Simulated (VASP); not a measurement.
## ReC3: single point with PBE

Crystal: ReC3.

```
CELL_PARAMETERS angstrom
0.00000 0.00000 4.31128
4.40628 0.00000 0.00000
-2.20314 3.81595 0.00000
ATOMIC_POSITIONS crystal
Re 0.25000 0.33333 0.66667
Re 0.75000 0.66667 0.33333
C 0.25000 0.78366 0.56732
C 0.75000 0.21634 0.78366
C 0.25000 0.43268 0.21634
C 0.75000 0.21634 0.43268
C 0.25000 0.78366 0.21634
C 0.75000 0.56732 0.78366
```

```yaml
Program: VASP 6.6.1
Task: single point
Functional: PBE
Potentials_or_basis: VASP PAW PBE potentials, release 64 (Re, C)
Cutoff: 600 eV
k_mesh: 6 × 6 × 6
Occupations: gaussian, width 0.1 eV
Spin: no spin polarisation
```

```yaml
Pressure: 1.8 GPa
Largest_force: 0.068 eV/Å
Band_gap_on_the_k_mesh: zero (bands 19 and 20 overlap by 2.36 eV)
```

Forces in eV/Å, atoms in the order of the input:
```
Re   0.000  0.000  0.000
Re   0.000  0.000  0.000
C    0.000 -0.068  0.000
C    0.059 -0.034  0.000
C    0.059  0.034  0.000
C    0.000  0.068  0.000
C   -0.059  0.034  0.000
C   -0.059 -0.034  0.000
```

Stress tensor (GPa, compression positive):
```
0.73 0.00 0.00
0.00 0.73 0.00
0.00 0.00 3.82
```

Levels at points of the mesh, in eV from the Fermi level:
```
           k point  band 15  band 16  band 17  band 18  band 19  band 20  band 21  band 22  band 23  band 24
(0.00, 0.00, 0.00)    -3.35    -3.35    -2.59    -2.59    -0.53     1.16     1.16     1.57     2.51     2.51
(0.50, 0.00, 0.00)    -1.20    -1.20    -1.20    -1.20     1.38     1.38     1.38     1.38     2.29     2.29
(0.00, 0.50, 0.00)    -3.72    -2.75    -1.65    -1.39    -0.91    -0.05     0.84     1.35     2.17     3.08
(0.50, 0.50, 0.00)    -1.08    -1.08    -0.89    -0.89    -0.34    -0.34     0.99     0.99     2.18     2.18
```

Wall time 2.9 min on 1 thread of Intel(R) Xeon(R) Processor (Emerald Rapids) (shared host), peak memory 0.23 GiB.

Caveat: spin-orbit coupling is left out, which moves the levels of the heavy elements.
